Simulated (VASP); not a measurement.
# VN2 (I4/mcm) in VASP: further runs

Runs on VN2. Level: PBEsol. Tasks: single point.

All numbers are computed with VASP 6.6.1; they aren't measurements. Logs are shortened: lines on timing, memory, paths and dates and some standing lists are left out, and cuts for length are marked.

### 1 The cell of the first run

Symmetry: I4/mcm, No. 140, tetragonal system. Conventional cell: a = 4.367 Å, b = 4.367 Å, c = 5.033 Å, α = 90.00°, β = 90.00°, γ = 90.00°. Within 3.1 Å of V (site symmetry 422) lie 16 N at 2.16 to 3.00 Å and 6 V at 2.52 to 3.09 Å. Within 1.9 Å of N (site symmetry m2m) lie 1 N at 1.41 Å.

### 2 Single point, PBEsol (strain +0.025 along x and y, +0.025 along z)

File INCAR:

```
  PREC = Accurate
  ENCUT = 520
  EDIFF = 1E-6
  ISMEAR = 0
  SIGMA = 0.15
  LREAL = F
  LASPH = T
  NELM = 80
  ALGO = Normal
  ISIF = 2
  LWAVE = F
  LCHARG = T
  GGA = PS
  LELF = T
  LVHAR = T
  NBANDS = 32
```

File KPOINTS:

```
Automatic mesh
0
Gamma
  16 16 16
```

File POSCAR:

```
VN2
1.0
   -2.1835806704      2.1835806704      2.5166634980
    2.1835806704     -2.1835806704      2.5166634980
    2.1835806704      2.1835806704     -2.5166634980
V N
2 4
Direct
    0.2500000000      0.2500000000      0.0000000000
    0.7500000000      0.7500000000      0.0000000000
    0.1142608421      0.6142608421      0.7285216842
    0.6142608421      0.8857391579      0.5000000000
    0.8857391579      0.3857391579      0.2714783159
    0.3857391579      0.1142608421      0.5000000000
```

Potentials or basis: VASP PAW PBE potentials, release 64 (V_sv, N).

On the command line:

```sh
$ cat potpaw_PBE.64/V_sv/POTCAR potpaw_PBE.64/N/POTCAR > POTCAR
$ mpirun -np 1 vasp_std > vasp.out
```

OUTCAR:

```text
PREC = Accurate
   ENCUT = 520
   EDIFF = 1E-6
   ISMEAR = 0
   LREAL = F
   LASPH = T
   NELM = 80
   ISIF = 2
   GGA = PS

 ion  position               nearest neighbor table
   1  0.250  0.250  0.000-   5 2.16   3 2.16   6 2.16   6 2.16   4 2.16   4 2.16   3 2.16   5 2.16
                             2 2.52   2 2.52
   2  0.750  0.750  0.000-   5 2.16   3 2.16   4 2.16   4 2.16   6 2.16   6 2.16   3 2.16   5 2.16
                             1 2.52   1 2.52
   3  0.114  0.614  0.729-   5 1.41   1 2.16   2 2.16   2 2.16   1 2.16
   4  0.614  0.886  0.500-   6 1.41   2 2.16   1 2.16   2 2.16   1 2.16
   5  0.886  0.386  0.271-   3 1.41   2 2.16   1 2.16   2 2.16   1 2.16
   6  0.386  0.114  0.500-   4 1.41   1 2.16   2 2.16   1 2.16   2 2.16

  LATTYP: Found a body centered tetragonal cell.
 ALAT       =     4.3671613408
 C/A-ratio  =     1.1525397399

  Lattice vectors:

 A1 = (  -2.1835806704,   2.1835806704,   2.5166634980)
 A2 = (   2.1835806704,  -2.1835806704,   2.5166634980)
 A3 = (   2.1835806704,   2.1835806704,  -2.5166634980)

Analysis of symmetry for initial positions (statically):
=====================================================================
 Subroutine PRICEL returns:
 Original cell was already a primitive cell.

 Routine SETGRP: Setting up the symmetry group for a
 body centered tetragonal supercell.

 Subroutine GETGRP returns: Found 16 space group operations
 (whereof  8 operations were pure point group operations)
 out of a pool of 16 trial point group operations.

The static configuration has the point symmetry C_4h.
 The point group associated with its full space group is D_4h.

Analysis of symmetry for dynamics (positions and initial velocities):
=====================================================================
 Subroutine PRICEL returns:
 Original cell was already a primitive cell.

 Routine SETGRP: Setting up the symmetry group for a
 body centered tetragonal supercell.

 Subroutine GETGRP returns: Found 16 space group operations
 (whereof  8 operations were pure point group operations)
 out of a pool of 16 trial point group operations.

The dynamic configuration has the point symmetry C_4h.
 The point group associated with its full space group is D_4h.

 Subroutine INISYM returns: Found 16 space group operations
 (whereof  8 operations are pure point group operations),
 and found     1 'primitive' translations

----------------------------------------------------------------------------------------

                                     Primitive cell

  volume of cell :      47.9981

  direct lattice vectors                    reciprocal lattice vectors
    -2.183580670  2.183580670  2.516663498     0.000000000  0.228981694  0.198675747
     2.183580670 -2.183580670  2.516663498     0.228981694  0.000000000  0.198675747
     2.183580670  2.183580670 -2.516663498     0.228981694  0.228981694  0.000000000

  length of vectors
     3.983672207  3.983672207  3.983672207     0.303157828  0.303157828  0.323829017

  position of ions in fractional coordinates (direct lattice)
     0.250000000  0.250000000  0.000000000
     0.750000000  0.750000000  0.000000000
     0.114260842  0.614260842  0.728521684
     0.614260842  0.885739158  0.500000000
     0.885739158  0.385739158  0.271478316
     0.385739158  0.114260842  0.500000000

  ion indices of the primitive-cell ions
   primitive index   ion index
                 1           1
                 2           2
                 3           3
                 4           4
                 5           5
                 6           6

----------------------------------------------------------------------------------------

 KPOINTS: Automatic mesh

Automatic generation of k-mesh.
 Grid dimensions read from file:
 generate k-points for:   16   16   16

 Generating k-lattice:

  Cartesian coordinates                     Fractional coordinates (reciprocal lattice)
     0.000000000  0.014311356  0.012417234     0.062500000  0.000000000  0.000000000
     0.014311356  0.000000000  0.012417234     0.000000000  0.062500000  0.000000000
     0.014311356  0.014311356  0.000000000     0.000000000  0.000000000  0.062500000

  Length of vectors
     0.018947364  0.018947364  0.020239314

  Shift w.r.t. Gamma in fractional coordinates (k-lattice)
     0.000000000  0.000000000  0.000000000

 Subroutine IBZKPT returns following result:
 ===========================================

 Found    349 irreducible k-points:

 Following reciprocal coordinates:
            Coordinates               Weight
  0.000000  0.000000  0.000000      1.000000
  0.062500  0.000000  0.000000      8.000000
  0.125000  0.000000  0.000000      8.000000
  0.187500  0.000000  0.000000      8.000000
  0.250000  0.000000  0.000000      8.000000
  0.312500  0.000000  0.000000      8.000000
[... 16 lines left out ...]
 -0.125000  0.062500  0.000000     16.000000
 -0.062500  0.062500  0.000000      4.000000
 [... further k-points ...]
   k-points           NKPTS =    349   k-points in BZ     NKDIM =    349   number of bands    NBANDS=     32
   number of dos      NEDOS =    301   number of ions     NIONS =      6
   total plane-waves  NPLWV =  27000
   dimension x,y,z NGX =    30 NGY =   30 NGZ =   30
   dimension x,y,z NGXF=    60 NGYF=   60 NGZF=   60
   ions per type =               2   4
   NGX,Y,Z   is equivalent  to a cutoff of  12.52, 12.52, 12.52 a.u.
   NGXF,Y,Z  is equivalent  to a cutoff of  25.04, 25.04, 25.04 a.u.
 SYSTEM =  unknown system
   PREC   = accura    normal or accurate (medium, high low for compatibility)
   ISTART =      0    job   : 0-new  1-cont  2-samecut
   ICHARG =      2    charge: 1-file 2-atom 10-const
   ISPIN  =      1    spin polarized calculation?
   LNONCOLLINEAR =      F non collinear calculations
   LSORBIT =      F    spin-orbit coupling
   LASPH  =      T    aspherical Exc in radial PAW
   ENCUT  =  520.0 eV  38.22 Ry    6.18 a.u.   7.41  7.41  7.41*2*pi/ulx,y,z
   NELM   =     80;   NELMIN=  2; NELMDL= -5     # of ELM steps
   EDIFF  = 0.1E-05   stopping-criterion for ELM
   LREAL  =      F    real-space projection
   EDIFFG = 0.1E-04   stopping-criterion for IOM
   NSW    =      0    number of steps for IOM
   IBRION =     -1    ionic relax: 0-MD 1-quasi-New 2-CG
   NFREE  =      0    steps in history (QN), initial steepest desc. (CG)
   ISIF   =      2    stress and relaxation
   ISYM   =      2    0-nonsym 1-usesym 2-fastsym
   POTIM  = 0.5000    time-step for ionic-motion
   TEBEG  =    0.0;   TEEND  =   0.0 temperature during run
   PSTRESS=    0.0 pullay stress
   NELECT =      46.0000    total number of electrons
   NUPDOWN=      -1.0000    fix difference up-down
   EMIN   =  10.00;   EMAX   =-10.00  energy-range for DOS
   EFERMI =   0.00;   METHOD = LEGACY
   ISMEAR =     0;   SIGMA  =   0.15  broadening in eV -4-tet -1-fermi 0-gaus
   EFERMI_NEDOS =   21; number of points for ismear=-14 and -15
   IALGO  =     38    algorithm
   IMIX   =      4    mixing-type and parameters
     AMIX     =   0.40;   BMIX     =  1.00
     AMIX_MAG =   1.60;   BMIX_MAG =  1.00
  volume/ion in A,a.u.               =       8.00        53.98
  Fermi-wavevector in a.u.,A,eV,Ry     =   1.614060  3.050130 35.445740  2.605188
  Thomas-Fermi vector in A             =   2.709029
   LORBIT       =      0    0 simple, 1 ext, 2 COOP (PROOUT), +10 PAW based schemes
   GGA     = PS    functional components
   LHFCALC =     F    Hartree Fock is set to
   AEXX    =    0.0000 exact exchange contribution
   IVDW    =     0    specifies the selected vdW correction
   LEPSILON=     F    determine dielectric tensor
   LRPA    =     F    only Hartree local field effects (RPA)
 non-spin polarized calculation
 Gauss-broadening in eV      SIGMA  =   0.15
  energy-cutoff  :      520.00
  volume of cell :       48.00
 maximum number of plane-waves:      1312
 NGX is ok and might be reduce to    30
   NGX = 15   NGY = 15   NGZ = 15

 number of electron      46.0000007 magnetization

 Free energy of the ion-electron system (eV)
  ---------------------------------------------------
  ext. energy  EPLUGINS =         0.00000000
  ---------------------------------------------------
  free energy    TOTEN  =       -56.75752010 eV

  energy without entropy =      -56.72747708  energy(sigma->0) =      -56.74249859

 E-fermi :  10.6842     XC(G=0): -13.6491

 val. band max:       10.6787036489   @ k =  -0.4375   0.4375   0.3750
 cond. band min:      10.6846968747   @ k =  -0.3125   0.3750   0.0625
 fundamental gap:      0.0059932259
 Fermi energy:        10.6841779451

 k-point     1 :       0.0000    0.0000    0.0000
  band No.  band energies     occupation
      1     -54.6381      2.00000
      2     -54.4941      2.00000
      3     -28.7997      2.00000
      4     -28.5913      2.00000
      5     -28.5913      2.00000
      6     -28.5882      2.00000
[... 24 lines left out ...]
     31      12.8334      0.00000
     32      14.9979      0.00000

 k-point     2 :       0.0625    0.0000    0.0000
  band No.  band energies     occupation
      1     -54.6367      2.00000
      2     -54.4954      2.00000
      3     -28.7927      2.00000
      4     -28.5916      2.00000
      5     -28.5915      2.00000
      6     -28.5887      2.00000
[... 24 lines left out ...]
     31      12.8800      0.00000
     32      14.9389      0.00000

 k-point     3 :       0.1250    0.0000    0.0000
  band No.  band energies     occupation
      1     -54.6326      2.00000
      2     -54.4995      2.00000
      3     -28.7719      2.00000
      4     -28.5927      2.00000
      5     -28.5922      2.00000
      6     -28.5903      2.00000
[... 24 lines left out ...]
     31      13.0584      0.00000
     32      14.7665      0.00000

 k-point     4 :       0.1875    0.0000    0.0000
  band No.  band energies     occupation
      1     -54.6258      2.00000
      2     -54.5061      2.00000
      3     -28.7381      2.00000
      4     -28.5942      2.00000
      5     -28.5934      2.00000
      6     -28.5925      2.00000
[... 24 lines left out ...]
     31      13.2441      0.00000
     32      14.4971      0.00000

 k-point     5 :       0.2500    0.0000    0.0000
  band No.  band energies     occupation
      1     -54.6168      2.00000
      2     -54.5149      2.00000
      3     -28.6923      2.00000
      4     -28.5959      2.00000
      5     -28.5956      2.00000
      6     -28.5941      2.00000
[... 584 lines left out ...]
     31      13.3833      0.00000
     32      14.2362      0.00000

 k-point    22 :      -0.1875    0.0625    0.0000
  band No.  band energies     occupation
      1     -54.6312      2.00000
      2     -54.5006      2.00000
      3     -28.7751      2.00000
      4     -28.6075      2.00000
      5     -28.5944      2.00000
      6     -28.5881      2.00000
[... 24 lines left out ...]
     31      13.2395      0.00000
     32      14.5432      0.00000

 k-point    23 :      -0.1250    0.0625    0.0000
  band No.  band energies     occupation
      1     -54.6358      2.00000
      2     -54.4962      2.00000
      3     -28.7949      2.00000
      4     -28.6009      2.00000
      5     -28.5929      2.00000
      6     -28.5875      2.00000
[... 24 lines left out ...]
     31      13.0464      0.00000
     32      14.7783      0.00000

 k-point    24 :      -0.0625    0.0625    0.0000
  band No.  band energies     occupation
      1     -54.6376      2.00000
      2     -54.4945      2.00000
      3     -28.8008      2.00000
      4     -28.5944      2.00000
      5     -28.5920      2.00000
      6     -28.5876      2.00000
[... 24 lines left out ...]
     31      12.9136      0.00000
     32      14.9143      0.00000

 [... further k-points ...]

------------------------ aborting loop because EDIFF is reached ----------------------------------------

  FORCE on cell =-STRESS in cart. coord.  units (eV):
  Direction    XX          YY          ZZ          XY          YZ          ZX
  --------------------------------------------------------------------------------------
  -------------------------------------------------------------------------------------
  Total       -6.9745835     -6.9745835     -5.9354234      0.0000000     -0.0000000      0.0000000
  in kB     -232.8119343   -232.8119343   -198.1247189      0.0000000     -0.0000000      0.0000000
  external PRESSURE =    -221.2495292 kB  Pullay stress =       0.0000000 kB

 VOLUME and BASIS-vectors are now :
 -----------------------------------------------------------------------------
  energy-cutoff  :      520.00
  volume of cell :       48.00
      direct lattice vectors                 reciprocal lattice vectors
    -2.183580670  2.183580670  2.516663498     0.000000000  0.228981694  0.198675747
     2.183580670 -2.183580670  2.516663498     0.228981694  0.000000000  0.198675747
     2.183580670  2.183580670 -2.516663498     0.228981694  0.228981694  0.000000000

 POSITION                                       TOTAL-FORCE (eV/Angst)
 -----------------------------------------------------------------------------------
      0.00000      0.00000      1.25833        -0.000000      0.000000     -0.000000
      0.00000      0.00000      3.77500        -0.000000      0.000000     -0.000000
      2.68258      0.49900      0.00000        -0.315585     -0.315585      0.000000
      1.68459      0.49900      2.51666         0.315585     -0.315585     -0.000000
     -0.49900      1.68459      2.51666         0.315585      0.315585     -0.000000
      0.49900      1.68459      0.00000        -0.315585      0.315585     -0.000000
 -----------------------------------------------------------------------------------
    total drift:                               -0.000000     -0.000000      0.000000

  FREE ENERGIE OF THE ION-ELECTRON SYSTEM (eV)
  ---------------------------------------------------
  free  energy   TOTEN  =       -56.7575200978 eV

  energy  without entropy=      -56.7274770827  energy(sigma->0) =      -56.74249859
```

It took 12 min on 1 thread of Intel Xeon 8259CL, shared host; peak memory 0.5 GiB.

What came out:

| Property | Result |
| --- | --- |
| Free energy | -56.7575 eV |
| Pressure | -22.1 GPa |
| Largest force | 0.446 eV/Å |
| Band gap on the k mesh | zero (bands 23 and 24 overlap by 0.40 eV) |

Forces in eV/Å, atoms in the order of the input:
```
V    0.000  0.000  0.000
V    0.000  0.000  0.000
N   -0.316 -0.316  0.000
N    0.316 -0.316  0.000
N    0.316  0.316  0.000
N   -0.316  0.316  0.000
```

Caveat: the cell differs from its parent crystal (strain +0.025 along x and y, +0.025 along z); the cell stands under tension; the PAW data sets were made with another functional, which shifts forces and pressure a little; the run has no spin polarisation.

### 3 Single point, PBEsol (strain +0.050 along x and y, +0.000 along z)

File INCAR:

```
SYSTEM = VN2
PREC = Accurate ; ENCUT = 520
EDIFF = 1E-6 ; ISMEAR = 0
SIGMA = 0.15 ; LREAL = .FALSE.
LASPH = .TRUE. ; NELM = 80
ALGO = Normal ; ISIF = 2
LWAVE = .FALSE. ; LCHARG = .TRUE.
GGA = PS ; LELF = .TRUE.
LVHAR = .TRUE. ; NBANDS = 32
```

File KPOINTS:

```
Automatic mesh
0
G
  16 16 16
  0 0 0
```

Changes to POSCAR since step 2:

```diff
@@ -2,5 +2,5 @@
 1.0
-   -2.1835806704      2.1835806704      2.5166634980
-    2.1835806704     -2.1835806704      2.5166634980
-    2.1835806704      2.1835806704     -2.5166634980
+   -2.2368387356      2.2368387356      2.4552814615
+    2.2368387356     -2.2368387356      2.4552814615
+    2.2368387356      2.2368387356     -2.4552814615
 V N
```

Potentials or basis: VASP PAW PBE potentials, release 64 (V_sv, N).

On the command line:

```sh
$ cat potpaw_PBE.64/V_sv/POTCAR potpaw_PBE.64/N/POTCAR > POTCAR
$ mpirun -np 1 vasp_std > vasp.out
```

Run time: 12 min. Hardware: 1 thread of Intel Xeon 8259CL, shared host; peak memory 0.5 GiB.

It converged, with:

```yaml
Free_energy: -56.4170 eV
Pressure: -29.1 GPa
Largest_force: 0.680 eV/Å
Band_gap_on_the_k_mesh: zero (bands 23 and 24 overlap by 0.44 eV)
```

Forces on the atoms (eV/Å):
```
V    0.000  0.000  0.000
V    0.000  0.000  0.000
N   -0.481 -0.481  0.000
N    0.481 -0.481  0.000
N    0.481  0.481  0.000
N   -0.481  0.481  0.000
```

Stress tensor (GPa, compression positive):
```
-39.02   0.00   0.00
  0.00 -39.02   0.00
  0.00   0.00  -9.39
```

Levels at points of the mesh, in eV from the Fermi level:
```tsv
k point	band 19	band 20	band 21	band 22	band 23	band 24	band 25	band 26	band 27	band 28
(0.00, 0.00, 0.00)	-2.73	-2.71	-2.70	-2.32	-2.32	0.72	1.12	1.12	1.45	1.83
(0.50, 0.00, 0.00)	-3.15	-3.15	-2.70	-2.70	0.18	0.18	0.70	0.70	1.16	1.16
(0.50, 0.50, 0.00)	-4.50	-3.51	-2.46	-2.43	-1.37	-0.12	1.03	1.04	1.81	1.87
(0.50, 0.50, 0.50)	-3.94	-1.49	-1.49	-0.57	-0.37	0.10	0.15	0.44	1.66	1.66
```

Caveat: the cell differs from its parent crystal (strain +0.050 along x and y, +0.000 along z); the cell stands under tension; the PAW data sets were made with another functional, which shifts forces and pressure a little; the run has no spin polarisation.
